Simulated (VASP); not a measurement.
# Rh (I4/mmm) in VASP: single point with r2SCAN

Aim: the single point of Rh with r2SCAN.

Program: VASP 6.6.1. These are calculated values, not measurements. Logs are shortened: lines on timing, memory, paths and dates and some standing lists are left out, and cuts for length are marked.

## Step 1: The cell of the first run

It takes space group I4/mmm (No. 139, tetragonal). The conventional cell has a = 2.824 Å, b = 2.824 Å, c = 3.613 Å, α = 90.00°, β = 90.00°, γ = 90.00°. Within 3.7 Å of Rh (site symmetry 4/mmm) lie 14 Rh at 2.69 to 3.61 Å.

## Step 2: Single point, r2SCAN (strain +0.050 along x and y, -0.050 along z)

POSCAR reads:

```
Rh
1.0
    0.0000000000      1.9966275000      1.8064725000
    1.9966275000      0.0000000000      1.8064725000
    1.9966275000      1.9966275000      0.0000000000
Rh
1
Direct
    0.0000000000      0.0000000000      0.0000000000
```

INCAR.step1 reads:

```
SYSTEM = Rh
ALGO = Normal
EDIFF = 1E-5
ENCUT = 680
GGA = PE
GGA_COMPAT = .False.
ISMEAR = 0
LASPH = .True.
LCHARG = .False.
LREAL = .False.
LWAVE = .True.
NBANDS = 14
NELM = 120
PREC = Accurate
SIGMA = 0.15
```

INCAR.step2 reads:

```
SYSTEM = Rh
ALGO = Normal
EDIFF = 1E-6
ENCUT = 680
GGA_COMPAT = .False.
ISIF = 2
ISMEAR = 0
ISTART = 1
LASPH = .True.
LCHARG = .False.
LMIXTAU = .True.
LREAL = .False.
LWAVE = .False.
METAGGA = R2SCAN
NBANDS = 14
NELM = 120
PREC = Accurate
SIGMA = 0.15
```

KPOINTS reads:

```
k-points
0
Gamma
  22 22 22
  0 0 0
```

Potentials or basis: VASP PAW PBE potentials, release 64 (Rh_sv_GW).

Run with:

```console
$ cat potpaw_PBE.64/Rh_sv_GW/POTCAR > POTCAR
$ cp INCAR.step1 INCAR
$ mpirun -np 1 vasp_std > vasp.out
$ cp INCAR.step2 INCAR
$ mpirun -np 1 vasp_std > vasp.out
```

OUTCAR:

```text
SYSTEM = Rh
   EDIFF = 1E-6
   ENCUT = 680
   ISIF = 2
   ISMEAR = 0
   ISTART = 1
   LASPH = .True.
   LREAL = .False.
   METAGGA = R2SCAN
   NELM = 120
   PREC = Accurate

 ion  position               nearest neighbor table
   1  0.000  0.000  0.000-

  LATTYP: Found a body centered tetragonal cell.
 ALAT       =     2.8236576895
 C/A-ratio  =     1.2795265564

  Lattice vectors:

 A1 = (   0.0000000000,  -1.9966275000,  -1.8064725000)
 A2 = (   0.0000000000,   1.9966275000,  -1.8064725000)
 A3 = (   1.9966275000,   0.0000000000,   1.8064725000)

Analysis of symmetry for initial positions (statically):
=====================================================================
 Subroutine PRICEL returns:
 Original cell was already a primitive cell.

 Routine SETGRP: Setting up the symmetry group for a
 body centered tetragonal supercell.

 Subroutine GETGRP returns: Found 16 space group operations
 (whereof 16 operations were pure point group operations)
 out of a pool of 16 trial point group operations.

The static configuration has the point symmetry D_4h.

Analysis of symmetry for dynamics (positions and initial velocities):
=====================================================================
 Subroutine PRICEL returns:
 Original cell was already a primitive cell.

 Routine SETGRP: Setting up the symmetry group for a
 body centered tetragonal supercell.

 Subroutine GETGRP returns: Found 16 space group operations
 (whereof 16 operations were pure point group operations)
 out of a pool of 16 trial point group operations.

The dynamic configuration has the point symmetry D_4h.

 Subroutine INISYM returns: Found 16 space group operations
 (whereof 16 operations are pure point group operations),
 and found     1 'primitive' translations

----------------------------------------------------------------------------------------

                                     Primitive cell

  volume of cell :      14.4031

  direct lattice vectors                    reciprocal lattice vectors
     0.000000000  1.996627500  1.806472500    -0.250422275  0.250422275  0.276782514
     1.996627500  0.000000000  1.806472500     0.250422275 -0.250422275  0.276782514
     1.996627500  1.996627500  0.000000000     0.250422275  0.250422275 -0.276782514

  length of vectors
     2.692557198  2.692557198  2.823657690     0.449478800  0.449478800  0.449478800

  position of ions in fractional coordinates (direct lattice)
     0.000000000  0.000000000  0.000000000

  ion indices of the primitive-cell ions
   primitive index   ion index
                 1           1

----------------------------------------------------------------------------------------

 KPOINTS: k-points

Automatic generation of k-mesh.
 Grid dimensions read from file:
 generate k-points for:   22   22   22

 Generating k-lattice:

  Cartesian coordinates                     Fractional coordinates (reciprocal lattice)
    -0.011382831  0.011382831  0.012581023     0.045454545  0.000000000  0.000000000
     0.011382831 -0.011382831  0.012581023     0.000000000  0.045454545  0.000000000
     0.011382831  0.011382831 -0.012581023     0.000000000  0.000000000  0.045454545

  Length of vectors
     0.020430855  0.020430855  0.020430855

  Shift w.r.t. Gamma in fractional coordinates (k-lattice)
     0.000000000  0.000000000  0.000000000

 Subroutine IBZKPT returns following result:
 ===========================================

 Found    834 irreducible k-points:

 Following reciprocal coordinates:
            Coordinates               Weight
  0.000000  0.000000  0.000000      1.000000
  0.045455 -0.000000  0.000000      8.000000
  0.090909 -0.000000  0.000000      8.000000
  0.136364  0.000000  0.000000      8.000000
  0.181818  0.000000  0.000000      8.000000
  0.227273 -0.000000  0.000000      8.000000
[... 16 lines left out ...]
  0.500000  0.045455  0.000000      8.000000
 -0.454545  0.045455  0.000000      8.000000
 [... further k-points ...]
   k-points           NKPTS =    834   k-points in BZ     NKDIM =    834   number of bands    NBANDS=     14
   number of dos      NEDOS =    301   number of ions     NIONS =      1
   total plane-waves  NPLWV =  13824
   dimension x,y,z NGX =    24 NGY =   24 NGZ =   24
   dimension x,y,z NGXF=    48 NGYF=   48 NGZF=   48
   ions per type =               1
   NGX,Y,Z   is equivalent  to a cutoff of  14.82, 14.82, 14.13 a.u.
   NGXF,Y,Z  is equivalent  to a cutoff of  29.64, 29.64, 28.26 a.u.
 SYSTEM =  Rh
   PREC   = accura    normal or accurate (medium, high low for compatibility)
   ISTART =      1    job   : 0-new  1-cont  2-samecut
   ICHARG =      0    charge: 1-file 2-atom 10-const
   ISPIN  =      1    spin polarized calculation?
   LNONCOLLINEAR =      F non collinear calculations
   LSORBIT =      F    spin-orbit coupling
   LASPH  =      T    aspherical Exc in radial PAW
   ENCUT  =  680.0 eV  49.98 Ry    7.07 a.u.   5.73  5.73  6.00*2*pi/ulx,y,z
   NELM   =    120;   NELMIN=  2; NELMDL=  0     # of ELM steps
   EDIFF  = 0.1E-05   stopping-criterion for ELM
   LREAL  =      F    real-space projection
   EDIFFG = 0.1E-04   stopping-criterion for IOM
   NSW    =      0    number of steps for IOM
   IBRION =     -1    ionic relax: 0-MD 1-quasi-New 2-CG
   NFREE  =      0    steps in history (QN), initial steepest desc. (CG)
   ISIF   =      2    stress and relaxation
   ISYM   =      2    0-nonsym 1-usesym 2-fastsym
   POTIM  = 0.5000    time-step for ionic-motion
   TEBEG  =    0.0;   TEEND  =   0.0 temperature during run
   PSTRESS=    0.0 pullay stress
   NELECT =      17.0000    total number of electrons
   NUPDOWN=      -1.0000    fix difference up-down
   EMIN   =  10.00;   EMAX   =-10.00  energy-range for DOS
   EFERMI =   0.00;   METHOD = LEGACY
   ISMEAR =     0;   SIGMA  =   0.15  broadening in eV -4-tet -1-fermi 0-gaus
   EFERMI_NEDOS =   21; number of points for ismear=-14 and -15
   IALGO  =     38    algorithm
   IMIX   =      4    mixing-type and parameters
     AMIX     =   0.40;   BMIX     =  1.00
     AMIX_MAG =   1.60;   BMIX_MAG =  1.00
  volume/ion in A,a.u.               =      14.40        97.20
  Fermi-wavevector in a.u.,A,eV,Ry     =   1.730106  3.269426 40.725856  2.993266
  Thomas-Fermi vector in A             =   2.804725
   LORBIT       =      0    0 simple, 1 ext, 2 COOP (PROOUT), +10 PAW based schemes
   METAGGA = R2SCAN    functional components
   LHFCALC =     F    Hartree Fock is set to
   AEXX    =    0.0000 exact exchange contribution
   IVDW    =     0    specifies the selected vdW correction
   LEPSILON=     F    determine dielectric tensor
   LRPA    =     F    only Hartree local field effects (RPA)
 non-spin polarized calculation
 Gauss-broadening in eV      SIGMA  =   0.15
  energy-cutoff  :      680.00
  volume of cell :       14.40
 maximum number of plane-waves:       592
   NGX = 11   NGY = 11   NGZ = 13

 number of electron      16.9999997 magnetization

 Free energy of the ion-electron system (eV)
  ---------------------------------------------------
  ext. energy  EPLUGINS =         0.00000000
  ---------------------------------------------------
  free energy    TOTEN  =       -23.20774194 eV

  energy without entropy =      -23.19115389  energy(sigma->0) =      -23.19944791

 E-fermi :   9.8782     XC(G=0): -14.9198

 val. band max:        9.8780119878   @ k =   0.3182  -0.0000   0.2273
 cond. band min:       9.8785198657   @ k =  -0.1818   0.0455   0.1364
 fundamental gap:      0.0005078779
 Fermi energy:         9.8781588990

 k-point     1 :       0.0000    0.0000    0.0000
  band No.  band energies     occupation
      1     -71.1019      2.00000
      2     -37.8081      2.00000
      3     -37.8081      2.00000
      4     -37.7527      2.00000
      5       2.1078      2.00000
      6       6.7074      2.00000
      7       6.7074      2.00000
      8       7.6547      2.00000
      9       8.2800      2.00000
     10       9.4076      1.99999
     11      26.5987      0.00000
     12      30.8440      0.00000
     13      30.8440      0.00000
     14      33.9846      0.00000

 k-point     2 :       0.0455   -0.0000    0.0000
  band No.  band energies     occupation
      1     -71.0998      2.00000
      2     -37.8174      2.00000
      3     -37.8110      2.00000
      4     -37.7584      2.00000
      5       2.1914      2.00000
      6       6.7032      2.00000
      7       6.7386      2.00000
      8       7.6520      2.00000
      9       8.2736      2.00000
     10       9.3823      2.00000
     11      26.7093      0.00000
     12      30.6660      0.00000
     13      30.9591      0.00000
     14      33.7510      0.00000

 k-point     3 :       0.0909   -0.0000    0.0000
  band No.  band energies     occupation
      1     -71.0938      2.00000
      2     -37.8504      2.00000
      3     -37.8194      2.00000
      4     -37.7688      2.00000
      5       2.4356      2.00000
      6       6.6825      2.00000
      7       6.8185      2.00000
      8       7.6577      2.00000
      9       8.2690      2.00000
     10       9.3151      2.00000
     11      27.0122      0.00000
     12      30.0323      0.00000
     13      31.2978      0.00000
     14      33.5670      0.00000

 k-point     4 :       0.1364    0.0000    0.0000
  band No.  band energies     occupation
      1     -71.0844      2.00000
      2     -37.9098      2.00000
      3     -37.8325      2.00000
      4     -37.7776      2.00000
      5       2.8167      2.00000
      6       6.6410      2.00000
      7       6.9049      2.00000
      8       7.6947      2.00000
      9       8.3118      2.00000
     10       9.2312      2.00000
     11      27.4050      0.00000
     12      28.9879      0.00000
     13      31.8403      0.00000
     14      33.8097      0.00000

 k-point     5 :       0.1818    0.0000    0.0000
  band No.  band energies     occupation
      1     -71.0722      2.00000
      2     -37.9893      2.00000
      3     -37.8494      2.00000
      4     -37.7851      2.00000
      5       3.2832      2.00000
      6       6.6191      2.00000
      7       6.9379      2.00000
      8       7.7555      2.00000
      9       8.4642      2.00000
     10       9.1726      2.00000
     11      27.4212      0.00000
[... 276 lines left out ...]
 k-point    22 :       0.4545    0.0455    0.0000
  band No.  band energies     occupation
      1     -71.0017      2.00000
      2     -38.4352      2.00000
      3     -37.9501      2.00000
      4     -37.8250      2.00000
      5       4.0710      2.00000
      6       6.4432      2.00000
      7       7.4333      2.00000
      8       9.3043      2.00000
      9      10.6630      0.00000
     10      11.1349      0.00000
     11      19.2382      0.00000
     12      26.0993      0.00000
     13      30.6143      0.00000
     14      32.8859      0.00000

 k-point    23 :       0.5000    0.0455    0.0000
  band No.  band energies     occupation
      1     -70.9988      2.00000
      2     -38.4538      2.00000
      3     -37.9521      2.00000
      4     -37.8288      2.00000
      5       4.0411      2.00000
      6       6.4059      2.00000
      7       7.3856      2.00000
      8       9.5689      1.99645
      9      10.7307      0.00000
     10      11.5202      0.00000
     11      18.6056      0.00000
     12      25.9682      0.00000
     13      30.4947      0.00000
     14      32.4520      0.00000

 k-point    24 :      -0.4545    0.0455    0.0000
  band No.  band energies     occupation
      1     -71.0000      2.00000
      2     -38.4462      2.00000
      3     -37.9484      2.00000
      4     -37.8308      2.00000
      5       4.0532      2.00000
      6       6.4117      2.00000
      7       7.3780      2.00000
      8       9.6083      1.98905
      9      10.6216      0.00000
     10      11.3525      0.00000
     11      18.8328      0.00000
     12      26.0166      0.00000
     13      30.7679      0.00000
     14      32.3039      0.00000

 [... further k-points ...]

------------------------ aborting loop because EDIFF is reached ----------------------------------------

  FORCE on cell =-STRESS in cart. coord.  units (eV):
  Direction    XX          YY          ZZ          XY          YZ          ZX
  --------------------------------------------------------------------------------------
  -------------------------------------------------------------------------------------
  Total       -1.5189240     -1.5189240      0.1486248      0.0000000      0.0000000      0.0000000
  in kB     -168.9628298   -168.9628298     16.5327989      0.0000000      0.0000000      0.0000000
  external PRESSURE =    -107.1309536 kB  Pullay stress =       0.0000000 kB

 VOLUME and BASIS-vectors are now :
 -----------------------------------------------------------------------------
  energy-cutoff  :      680.00
  volume of cell :       14.40
      direct lattice vectors                 reciprocal lattice vectors
     0.000000000  1.996627500  1.806472500    -0.250422275  0.250422275  0.276782514
     1.996627500  0.000000000  1.806472500     0.250422275 -0.250422275  0.276782514
     1.996627500  1.996627500  0.000000000     0.250422275  0.250422275 -0.276782514

 POSITION                                       TOTAL-FORCE (eV/Angst)
 -----------------------------------------------------------------------------------
      0.00000      0.00000      0.00000         0.000000      0.000000      0.000000
 -----------------------------------------------------------------------------------
    total drift:                                0.000000     -0.000000     -0.000000

  FREE ENERGIE OF THE ION-ELECTRON SYSTEM (eV)
  ---------------------------------------------------
  free  energy   TOTEN  =       -23.2077419395 eV

  energy  without entropy=      -23.1911538868  energy(sigma->0) =      -23.19944791
```

It took 6 min on 1 thread of Intel Xeon Platinum 8488C (Sapphire Rapids), shared host; peak memory 0.43 GiB.

What came out:

```yaml
Free_energy: -23.2077 eV
Pressure: -10.7 GPa
Band_gap_on_the_k_mesh: zero (an odd number of electrons rules out a gap without spin polarisation)
```

Levels at points of the mesh, in eV from the Fermi level:
```tsv
k point	band 4	band 5	band 6	band 7	band 8	band 9	band 10	band 11	band 12	band 13
(0.00, 0.00, 0.00)	-47.63	-7.77	-3.17	-3.17	-2.22	-1.60	-0.47	16.72	20.97	20.97
(0.50, 0.00, 0.00)	-47.70	-5.90	-3.54	-2.42	0.28	0.85	1.02	8.71	15.95	20.80
(0.50, 0.50, 0.00)	-48.01	-6.06	-5.79	0.49	1.04	1.04	5.00	12.50	12.50	14.25
(0.50, 0.00, 0.50)	-47.83	-6.04	-5.59	0.42	0.54	1.33	2.76	11.40	13.89	14.96
```

Caveat: the cell differs from its parent crystal (strain +0.050 along x and y, -0.050 along z); the stress differs along the axes, from -17 to 2 GPa; the PAW data sets were made with another functional, which shifts forces and pressure a little.
